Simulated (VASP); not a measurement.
Set up this calculation in VASP 6.6.1, as the native input.

```yaml
Task: single point
Functional: PBE
Potentials_or_basis: VASP PAW PBE potentials, release 64 (N, Ga_d, P)
Cutoff: 600 eV
k_mesh: 8 × 4 × 6
Occupations: fermi-dirac, width 0.02 eV
Spin: no spin polarisation
Dipole_correction: no
Further_INCAR_settings: ALGO = Normal; EDIFF = 1e-06; NBANDS = 46
```

The structure of Ga2PN lies in POSCAR:

```
Ga2PN
1.0
    3.5490780162      0.0000000000      0.0000000000
    0.0000000000      7.2029806780      0.0000000000
    0.0000000000      0.0000000000      4.9487145413
N Ga P
2 4 2
Direct
    0.0000000000      0.3977883953     -0.0045493184
    0.5000000000      0.6022116047      0.4954506816
    0.5000000000      0.4022285909      0.2143508194
    0.0000000000      0.5977714091      0.7143508194
    0.5000000000      0.8398227110      0.2932073352
    0.0000000000      0.1601772890      0.7932073352
    0.0000000000      0.8632879303     -0.0030088362
    0.5000000000      0.1367120697      0.4969911638
```

These files were run (other wordings do the same):

INCAR

```
PREC = Accurate
ENCUT = 600
EDIFF = 1E-6
ISMEAR = -1
SIGMA = 0.02
LREAL = False
LASPH = True
NELM = 120
ALGO = Normal
ISIF = 2
LWAVE = False
LCHARG = True
GGA = PE
LELF = True
LVHAR = True
NBANDS = 46
GGA_COMPAT = False
```

KPOINTS

```
Automatic mesh
0
Gamma
  8 4 6
```

Potentials or basis: VASP PAW PBE potentials, release 64 (N, Ga_d, P).

Run with:

```console
$ cat potpaw_PBE.64/N/POTCAR potpaw_PBE.64/Ga_d/POTCAR potpaw_PBE.64/P/POTCAR > POTCAR
$ mpirun -np 1 vasp_std > vasp.out
```

It gave:

| Property | Result |
| --- | --- |
| Pressure | 0.0 GPa |
| Largest force | 0.024 eV/Å |
| Band gap on the k mesh | zero (band 36 reaches 5.84 eV, above the bottom of band 37 at 5.75 eV) |

Run time: 8.5 min on 1 thread of Intel Xeon 6975P-C, with other jobs on the host, peak memory 0.47 GiB.
